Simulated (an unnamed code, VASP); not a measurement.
## YN: VASP beside the unnamed code

INCAR

```
PREC = Accurate ; ENCUT = 600
EDIFF = 1E-6 ; ISMEAR = 0
SIGMA = 0.03 ; LREAL = F
LASPH = T ; NELM = 120
ALGO = Normal ; ISIF = 2
LWAVE = F ; LCHARG = F
GGA = PE ; NBANDS = 15
GGA_COMPAT = F
```

File KPOINTS:

```
regular mesh
0
Gamma
  9 9 9
```

The input POSCAR:

```
YN
1.0
    0.0000000000      2.6479930000      2.6479930000
    2.6479930000      0.0000000000      2.6479930000
    2.6479930000      2.6479930000      0.0000000000
Y N
1 1
Direct
    0.0000000000      0.0000000000      0.0000000000
    0.2500000000      0.2500000000      0.2500000000
```

File input.yaml:

```yaml
crystal:
  lattice:
    - [0.0, 2.647993, 2.647993]
    - [2.647993, 0.0, 2.647993]
    - [2.647993, 2.647993, 0.0]
  atoms:
    - { symbol: "Y", position: [0.0, 0.0, 0.0] }
    - { symbol: "N", position: [0.25, 0.25, 0.25] }
hamiltonian:
  xc: pbe
  pseudopotentials: { kind: paw }
kpoints:
  mp_grid: { grid: [9, 9, 9] }
scf:
  occupations: { method: gaussian, width: 0.03 }
output:
  forces: true
  stress: true
  eigenvalues: true
  write_density: true
  write_potential: true
  elf: true
  volumetric_format: npy
```

Alike in both runs: task single point; functional PBE; k mesh 9 × 9 × 9; occupations gaussian, width 0.03 eV; no spin polarisation.

|  | VASP | unnamed code |
| --- | --- | --- |
| version | VASP 6.6.1 | unnamed code |
| potentials or method | VASP PAW PBE potentials, release 64 (Y_sv, N) | unnamed-code PAW |
| plane-wave cutoff (eV) | 600 | 420 |
| valence electrons in the cell | 16 | 16 |

```csv
,VASP,unnamed code,unnamed code less VASP
gap on the k mesh at the Fermi level (eV),2.08,2.10,+0.014
least direct gap on the mesh (eV),2.32,2.32,+0.003
pressure (GPa),-1.3,-1.1,+0.23
```

Noted on the unnamed code's run: odd divisions of the mesh miss points on the zone boundary, where band edges often lie, so the gap on the mesh can be too wide.

How long it took:

|  | VASP | unnamed code |
| --- | --- | --- |
| wall time | not given | 1.1 s |
| run on | 1 core | 2 threads |
| processor | AMD EPYC 7R43 (Zen 3) | Arm Neoverse V2 |
| launch command | `mpirun -np 1 vasp_std > vasp.out` | `dft run input.yaml --threads 2 --pin off --max-ram 5632MiB --backend cpu --events-out ev --progress --plain --runs-dir out` |

Each run was timed once on a host shared with other jobs, which can slow it. A run may also have computed things that aren't shown. The unnamed code was a development build.
